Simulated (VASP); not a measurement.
Input of a VASP 6.6.1 run:

INCAR

```
ALGO = Normal
EDIFF = 1E-6
ENCUT = 600
GGA = PE
GGA_COMPAT = F
ISIF = 2
ISMEAR = -1
LASPH = T
LCHARG = F
LMAXMIX = 6
LREAL = F
LWAVE = F
NBANDS = 50
NELM = 200
PREC = Accurate
SIGMA = 0.1
```

The input KPOINTS:

```
k-points
0
Gamma
  7 7 7
```

The input POSCAR:

```
Rb2LaFeF6
1.0
    0.0000000000      4.3885890000      4.3885890000
    4.3885890000      0.0000000000      4.3885890000
    4.3885890000      4.3885890000      0.0000000000
Fe F Rb La
1 6 2 1
Direct
    0.0000000000      0.0000000000      0.0000000000
    0.7843000000      0.2157000000      0.2157000000
    0.2157000000      0.7843000000      0.2157000000
    0.2157000000      0.7843000000      0.7843000000
    0.7843000000      0.2157000000      0.7843000000
    0.2157000000      0.2157000000      0.7843000000
    0.7843000000      0.7843000000      0.2157000000
    0.2500000000      0.2500000000      0.2500000000
    0.7500000000      0.7500000000      0.7500000000
    0.5000000000      0.5000000000      0.5000000000
```

Potentials or basis: VASP PAW PBE potentials, release 64 (Fe, F, Rb_sv, La).

Run with:

```bash
$ cat potpaw_PBE.64/Fe/POTCAR potpaw_PBE.64/F/POTCAR potpaw_PBE.64/Rb_sv/POTCAR potpaw_PBE.64/La/POTCAR > POTCAR
$ mpirun -np 1 vasp_std > vasp.out
```

Problem. Predict the band gap on the k mesh.

Solution. Zero (an odd number of electrons rules out a gap without spin polarisation).

Problem. What does it give for the largest force?

Solution. 2.169 eV/Å.

Problem. Estimate the pressure.

Solution. 4.5 GPa.

Forces on the atoms (eV/Å):
```
Fe   0.000  0.000  0.000
F    2.169  0.000  0.000
F    0.000  2.169  0.000
F   -2.169  0.000  0.000
F    0.000 -2.169  0.000
F    0.000  0.000  2.169
F    0.000  0.000 -2.169
Rb   0.000  0.000  0.000
Rb   0.000  0.000  0.000
La   0.000  0.000  0.000
```

Caveat: the cell stands under pressure; spin-orbit coupling is left out, which moves the levels of the heavy elements; an odd number of electrons without spin polarisation forces a metal; a magnetic or distorted state may lie lower; the run has no spin polarisation; semilocal functionals often make such compounds metallic where correlation or magnetic order opens a gap, which also shifts bond lengths. With open d or f shells a metallic result of PBE can be an artefact of self-interaction; +U or a hybrid may open a gap.

The PBE single point behind this (10 atoms in its input) took 28 min on one MPI rank of Intel Xeon 8259CL. The host was shared with other jobs, which can slow a run.
